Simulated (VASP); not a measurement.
Cs, 2 atoms in the cell. The structure is hexagonal, space group P6_3/mmc (No. 194). The conventional cell has a = 5.516 Å, b = 5.516 Å, c = 8.909 Å, α = 90.00°, β = 90.00°, γ = 120.00°. This isn't the form of Cs at room conditions, which is bcc.

* Program: VASP 6.6.1
* Task: single point
* Functional: PBE
* Potentials or basis: VASP PAW PBE potentials, release 64 (Cs_sv)
* Cutoff: 520 eV
* k mesh: 10 × 10 × 6
* Occupations: gaussian, width 0.05 eV
* Spin: no spin polarisation
* Dipole correction: no
* Further INCAR settings: ALGO = Normal; EDIFF = 1e-06; NBANDS = 16

Potentials or basis: VASP PAW PBE potentials, release 64 (Cs_sv).

Command:

```bash
$ cat potpaw_PBE.64/Cs_sv/POTCAR > POTCAR
$ mpirun -np 1 vasp_std > vasp.out
```

Hardware: 1 thread of Intel(R) Xeon(R) 6975P-C (Granite Rapids) (shared host).

**Question.** Estimate the wall time of this run.

**Answer.** It took 62 s on 1 thread of Intel(R) Xeon(R) 6975P-C (Granite Rapids) (shared host), peak memory 0.43 GiB. Counts: scf iterations 10, k points 56.
